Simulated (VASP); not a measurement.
# CdTe (Imm2) in VASP: single point with PBE

Aim: the single point of CdTe with PBE.

Program: VASP 6.6.1. These are calculated values, not measurements. Logs are shortened: lines on timing, memory, paths and dates and some standing lists are left out, and cuts for length are marked.

**1. The cell of the first run**

It takes space group Imm2 (No. 44, orthorhombic). The conventional cell has a = 4.642 Å, b = 4.714 Å, c = 6.564 Å, α = 90.00°, β = 90.00°, γ = 90.00°. Within 3.8 Å of Cd (site symmetry mm2) lie 4 Te at 2.85 to 2.86 Å. Within 3.8 Å of Te (site symmetry mm2) lie 4 Cd at 2.85 to 2.86 Å.

**2. Single point, PBE**

Contents of INCAR:

```
PREC = Accurate ; ENCUT = 500
EDIFF = 1E-6 ; ISMEAR = 0
SIGMA = 0.01 ; LREAL = False
LASPH = True ; NELM = 120
ALGO = Normal ; ISIF = 2
LWAVE = False ; LCHARG = False
GGA = PE ; NBANDS = 26
GGA_COMPAT = False
```

Contents of KPOINTS:

```
regular mesh
0
Gamma
  4 2 4
```

Contents of POSCAR:

```
CdTe
1.0
    4.6416516047      0.0000000000      0.0000000000
    0.0000000000      6.5642866511      0.0000000000
    0.0000000000      0.0000000000      4.7141189819
Cd Te
2 2
Direct
    0.0000000000      0.0014826578      0.0000000000
    0.5000000000      0.5014826578      0.5000000000
    0.0000000000      0.2485173422      0.5000000000
    0.5000000000      0.7485173422      0.0000000000
```

Potentials or basis: VASP PAW PBE potentials, release 64 (Cd, Te).

Command:

```console
$ cat potpaw_PBE.64/Cd/POTCAR potpaw_PBE.64/Te/POTCAR > POTCAR
$ mpirun -np 1 vasp_std > vasp.out
```

OUTCAR:

```text
PREC = Accurate
   ENCUT = 500
   EDIFF = 1E-6
   ISMEAR = 0
   LREAL = False
   LASPH = True
   NELM = 120
   ISIF = 2
   GGA = PE

 ion  position               nearest neighbor table
   1  0.000  0.001  0.000-   4 2.85   4 2.85   3 2.86   3 2.86
   2  0.500  0.501  0.500-   3 2.85   3 2.85   4 2.86   4 2.86
   3  0.000  0.249  0.500-   2 2.85   2 2.85   1 2.86   1 2.86
   4  0.500  0.749  0.000-   1 2.85   1 2.85   2 2.86   2 2.86

  LATTYP: Found a simple orthorhombic cell.
 ALAT       =     4.6416516047
 B/A-ratio  =     1.0156124120
 C/A-ratio  =     1.4142135624

  Lattice vectors:

 A1 = (  -4.6416516047,   0.0000000000,   0.0000000000)
 A2 = (   0.0000000000,   0.0000000000,   4.7141189819)
 A3 = (   0.0000000000,   6.5642866511,   0.0000000000)

Analysis of symmetry for initial positions (statically):
=====================================================================
 Subroutine PRICEL returns following result:

  LATTYP: Found a body centered orthorhombic cell.
 ALAT       =     4.6416516047
 B/A-ratio  =     1.0156124120
 C/A-ratio  =     1.4142135624

  Lattice vectors:

 A1 = (   2.3208258024,   3.2821433255,   2.3570594909)
 A2 = (  -2.3208258023,   3.2821433255,  -2.3570594909)
 A3 = (  -2.3208258023,  -3.2821433255,   2.3570594909)

   2 primitive cells build up your supercell.

 Routine SETGRP: Setting up the symmetry group for a
 simple orthorhombic supercell.

 Subroutine GETGRP returns: Found  4 space group operations
 (whereof  4 operations were pure point group operations)
 out of a pool of  8 trial point group operations.

The static configuration has the point symmetry C_2v.

Analysis of symmetry for dynamics (positions and initial velocities):
=====================================================================
 Subroutine PRICEL returns following result:

  LATTYP: Found a body centered orthorhombic cell.
 ALAT       =     4.6416516047
 B/A-ratio  =     1.0156124120
 C/A-ratio  =     1.4142135624

  Lattice vectors:

 A1 = (   2.3208258024,   3.2821433255,   2.3570594909)
 A2 = (  -2.3208258023,   3.2821433255,  -2.3570594909)
 A3 = (  -2.3208258023,  -3.2821433255,   2.3570594909)

   2 primitive cells build up your supercell.

 Routine SETGRP: Setting up the symmetry group for a
 simple orthorhombic supercell.

 Subroutine GETGRP returns: Found  4 space group operations
 (whereof  4 operations were pure point group operations)
 out of a pool of  8 trial point group operations.

The dynamic configuration has the point symmetry C_2v.

 Subroutine INISYM returns: Found  4 space group operations
 (whereof  4 operations are pure point group operations),
 and found     2 'primitive' translations

----------------------------------------------------------------------------------------

                                     Primitive cell

  volume of cell :      71.8176

  direct lattice vectors                    reciprocal lattice vectors
     2.320825802  3.282143326  2.357059491     0.000000000  0.152339478  0.212128715
    -2.320825802  3.282143326 -2.357059491    -0.215440555  0.152339478  0.000000000
    -2.320825802 -3.282143326  2.357059491    -0.215440555  0.000000000  0.212128715

  length of vectors
     4.659874103  4.659874103  4.659874103     0.261162608  0.263859715  0.302346200

  position of ions in fractional coordinates (direct lattice)
     0.001482658  0.001482658  0.000000000
     0.748517342  0.248517342  0.500000000

  ion indices of the primitive-cell ions
   primitive index   ion index
                 1           1
                 2           3

----------------------------------------------------------------------------------------

 KPOINTS: regular mesh

Automatic generation of k-mesh.
 Grid dimensions read from file:
 generate k-points for:    4    2    4

 Generating k-lattice:

  Cartesian coordinates                     Fractional coordinates (reciprocal lattice)
     0.053860139  0.000000000  0.000000000     0.250000000  0.000000000  0.000000000
     0.000000000  0.076169739  0.000000000     0.000000000  0.500000000  0.000000000
     0.000000000  0.000000000  0.053032179     0.000000000  0.000000000  0.250000000

  Length of vectors
     0.053860139  0.076169739  0.053032179

  Shift w.r.t. Gamma in fractional coordinates (k-lattice)
     0.000000000  0.000000000  0.000000000

 Subroutine IBZKPT returns following result:
 ===========================================

 Found     18 irreducible k-points:

 Following reciprocal coordinates:
            Coordinates               Weight
  0.000000  0.000000  0.000000      1.000000
  0.250000  0.000000  0.000000      2.000000
  0.500000  0.000000  0.000000      1.000000
  0.000000  0.500000  0.000000      1.000000
  0.250000  0.500000  0.000000      2.000000
  0.500000  0.500000  0.000000      1.000000
[... 10 lines left out ...]
  0.250000  0.500000  0.500000      2.000000
  0.500000  0.500000  0.500000      1.000000
   k-points           NKPTS =     18   k-points in BZ     NKDIM =     18   number of bands    NBANDS=     26
   number of dos      NEDOS =    301   number of ions     NIONS =      4
   total plane-waves  NPLWV =  62208
   dimension x,y,z NGX =    36 NGY =   48 NGZ =   36
   dimension x,y,z NGXF=    72 NGYF=   96 NGZF=   72
   ions per type =               2   2
   NGX,Y,Z   is equivalent  to a cutoff of  12.89, 12.16, 12.70 a.u.
   NGXF,Y,Z  is equivalent  to a cutoff of  25.79, 24.31, 25.39 a.u.
 SYSTEM =  unknown system
   PREC   = accura    normal or accurate (medium, high low for compatibility)
   ISTART =      0    job   : 0-new  1-cont  2-samecut
   ICHARG =      2    charge: 1-file 2-atom 10-const
   ISPIN  =      1    spin polarized calculation?
   LNONCOLLINEAR =      F non collinear calculations
   LSORBIT =      F    spin-orbit coupling
   LASPH  =      T    aspherical Exc in radial PAW
   ENCUT  =  500.0 eV  36.75 Ry    6.06 a.u.   8.46 11.97  8.59*2*pi/ulx,y,z
   NELM   =    120;   NELMIN=  2; NELMDL= -5     # of ELM steps
   EDIFF  = 0.1E-05   stopping-criterion for ELM
   LREAL  =      F    real-space projection
   EDIFFG = 0.1E-04   stopping-criterion for IOM
   NSW    =      0    number of steps for IOM
   IBRION =     -1    ionic relax: 0-MD 1-quasi-New 2-CG
   NFREE  =      0    steps in history (QN), initial steepest desc. (CG)
   ISIF   =      2    stress and relaxation
   ISYM   =      2    0-nonsym 1-usesym 2-fastsym
   POTIM  = 0.5000    time-step for ionic-motion
   TEBEG  =    0.0;   TEEND  =   0.0 temperature during run
   PSTRESS=    0.0 pullay stress
   NELECT =      36.0000    total number of electrons
   NUPDOWN=      -1.0000    fix difference up-down
   EMIN   =  10.00;   EMAX   =-10.00  energy-range for DOS
   EFERMI =   0.00;   METHOD = LEGACY
   ISMEAR =     0;   SIGMA  =   0.01  broadening in eV -4-tet -1-fermi 0-gaus
   EFERMI_NEDOS =   21; number of points for ismear=-14 and -15
   IALGO  =     38    algorithm
   IMIX   =      4    mixing-type and parameters
     AMIX     =   0.40;   BMIX     =  1.00
     AMIX_MAG =   1.60;   BMIX_MAG =  1.00
  volume/ion in A,a.u.               =      35.91       242.32
  Fermi-wavevector in a.u.,A,eV,Ry     =   1.032180  1.950537 14.495588  1.065396
  Thomas-Fermi vector in A             =   2.166365
   LORBIT       =      0    0 simple, 1 ext, 2 COOP (PROOUT), +10 PAW based schemes
   GGA     = PE    functional components
   LHFCALC =     F    Hartree Fock is set to
   AEXX    =    0.0000 exact exchange contribution
   IVDW    =     0    specifies the selected vdW correction
   LEPSILON=     F    determine dielectric tensor
   LRPA    =     F    only Hartree local field effects (RPA)
 non-spin polarized calculation
 Gauss-broadening in eV      SIGMA  =   0.01
  energy-cutoff  :      500.00
  volume of cell :      143.64
 maximum number of plane-waves:      3676
 NGX is ok and might be reduce to    36
   NGX = 17   NGY = 23   NGZ = 17

 number of electron      35.9999996 magnetization

 Free energy of the ion-electron system (eV)
  ---------------------------------------------------
  ext. energy  EPLUGINS =         0.00000000
  ---------------------------------------------------
  free energy    TOTEN  =        -9.57186249 eV

  energy without entropy =       -9.57186249  energy(sigma->0) =       -9.57186249

 E-fermi :   1.9848     XC(G=0):  -8.3433

 val. band max:        1.9138405138   @ k =   0.0000   0.0000   0.0000
 cond. band min:       2.4866770422   @ k =   0.0000   0.0000   0.0000
 fundamental gap:      0.5728365284
 Fermi energy:         1.9847740677

 k-point     1 :       0.0000    0.0000    0.0000
  band No.  band energies     occupation
      1      -8.9931      2.00000
      2      -8.5384      2.00000
      3      -6.2479      2.00000
      4      -6.2463      2.00000
      5      -6.2442      2.00000
      6      -6.1114      2.00000
[... 18 lines left out ...]
     25       9.2716      0.00000
     26      10.4773      0.00000

 k-point     2 :       0.2500    0.0000    0.0000
  band No.  band energies     occupation
      1      -8.8645      2.00000
      2      -8.5473      2.00000
      3      -6.2274      2.00000
      4      -6.2139      2.00000
      5      -6.1509      2.00000
      6      -6.1316      2.00000
[... 18 lines left out ...]
     25       9.1115      0.00000
     26       9.2036      0.00000

 k-point     3 :       0.5000    0.0000    0.0000
  band No.  band energies     occupation
      1      -8.6443      2.00000
      2      -8.6443      2.00000
      3      -6.1783      2.00000
      4      -6.1783      2.00000
      5      -6.1765      2.00000
      6      -6.1765      2.00000
[... 398 lines left out ...]
 k-point    17 :       0.2500    0.5000    0.5000
  band No.  band energies     occupation
      1      -8.5955      2.00000
      2      -8.5955      2.00000
      3      -6.1712      2.00000
      4      -6.1712      2.00000
      5      -6.1593      2.00000
      6      -6.1593      2.00000
[... 18 lines left out ...]
     25       8.9271      0.00000
     26       8.9271      0.00000

 k-point    18 :       0.5000    0.5000    0.5000
  band No.  band energies     occupation
      1      -8.5424      2.00000
      2      -8.5424      2.00000
      3      -6.1417      2.00000
      4      -6.1417      2.00000
      5      -6.1360      2.00000
      6      -6.1360      2.00000
[... 18 lines left out ...]
     25       8.2377      0.00000
     26       8.2377      0.00000

------------------------ aborting loop because EDIFF is reached ----------------------------------------

  FORCE on cell =-STRESS in cart. coord.  units (eV):
  Direction    XX          YY          ZZ          XY          YZ          ZX
  --------------------------------------------------------------------------------------
  -------------------------------------------------------------------------------------
  Total        0.7017744      0.3636920      0.1866509      0.0000000      0.0000000      0.0000000
  in kB        7.8279396      4.0568016      2.0819970      0.0000000      0.0000000      0.0000000
  external PRESSURE =       4.6555794 kB  Pullay stress =       0.0000000 kB

 VOLUME and BASIS-vectors are now :
 -----------------------------------------------------------------------------
  energy-cutoff  :      500.00
  volume of cell :      143.64
      direct lattice vectors                 reciprocal lattice vectors
     4.641651605  0.000000000  0.000000000     0.215440555  0.000000000  0.000000000
     0.000000000  6.564286651  0.000000000     0.000000000  0.152339478  0.000000000
     0.000000000  0.000000000  4.714118982     0.000000000  0.000000000  0.212128715

 POSITION                                       TOTAL-FORCE (eV/Angst)
 -----------------------------------------------------------------------------------
      0.00000      0.00973      0.00000         0.000000      0.000504     -0.000000
      2.32083      3.29188      2.35706        -0.000000      0.000504     -0.000000
      0.00000      1.63134      2.35706         0.000000     -0.000504      0.000000
      2.32083      4.91348      0.00000         0.000000     -0.000504      0.000000
 -----------------------------------------------------------------------------------
    total drift:                                0.000000      0.000344      0.000002

  FREE ENERGIE OF THE ION-ELECTRON SYSTEM (eV)
  ---------------------------------------------------
  free  energy   TOTEN  =        -9.5718624912 eV

  energy  without entropy=       -9.5718624912  energy(sigma->0) =       -9.57186249
```

Wall time 48 s (1 thread of Intel Xeon 8481C, shared host); peak memory 0.26 GiB.

Results:

```
Free energy            : -9.5719 eV
Pressure               : 0.5 GPa
Band gap on the k mesh : 0.57 eV
```

Caveat: the k points lie up to 0.48 Å⁻¹ apart; semilocal functionals underestimate gaps, and a narrow one can read as zero; spin-orbit coupling is left out, which moves the levels of the heavy elements.
